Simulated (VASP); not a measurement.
Write the native input for VASP 6.6.1 that does the following.

```
Task                   : single point
Functional             : PBE
Potentials or basis    : VASP PAW PBE potentials, release 64 (Ca_sv, O)
Cutoff                 : 600 eV
k mesh                 : 2 × 2 × 2
Occupations            : gaussian, width 0.01 eV
Spin                   : no spin polarisation
Dipole correction      : no
Further INCAR settings : ALGO = Normal; EDIFF = 1e-06; NBANDS = 15
```

The structure of CaO lies in POSCAR:

```
CaO
1.0
    0.0000000000      2.3208250000      2.3208250000
    2.3208250000      0.0000000000      2.3208250000
    2.3208250000      2.3208250000      0.0000000000
Ca O
1 1
Direct
    0.0000000000      0.0000000000      0.0000000000
    0.5497700100      0.4476380800      0.4558403700
```

These files were run (other wordings do the same):

INCAR

```
PREC = Accurate
ENCUT = 600
EDIFF = 1E-6
ISMEAR = 0
SIGMA = 0.01
LREAL = F
LASPH = T
NELM = 120
ALGO = Normal
ISIF = 2
LWAVE = F
LCHARG = F
GGA = PE
NBANDS = 15
GGA_COMPAT = F
```

KPOINTS

```
Automatic mesh
0
Gamma
  2 2 2
```

Potentials or basis: VASP PAW PBE potentials, release 64 (Ca_sv, O).

Run with:

```sh
$ cat potpaw_PBE.64/Ca_sv/POTCAR potpaw_PBE.64/O/POTCAR > POTCAR
$ mpirun -np 1 vasp_std > vasp.out
```

It gave:

```yaml
Pressure: 20.3 GPa
Largest_force: 0.624 eV/Å
Band_gap_on_the_k_mesh: 3.60 eV (least direct gap 3.81 eV)
```

Caveat: the k points lie up to 1.17 Å⁻¹ apart.

Run time: 7.6 s on 1 thread of Intel(R) Xeon(R) Platinum 8559C (Emerald Rapids), with other jobs on the host, peak memory 0.15 GiB.
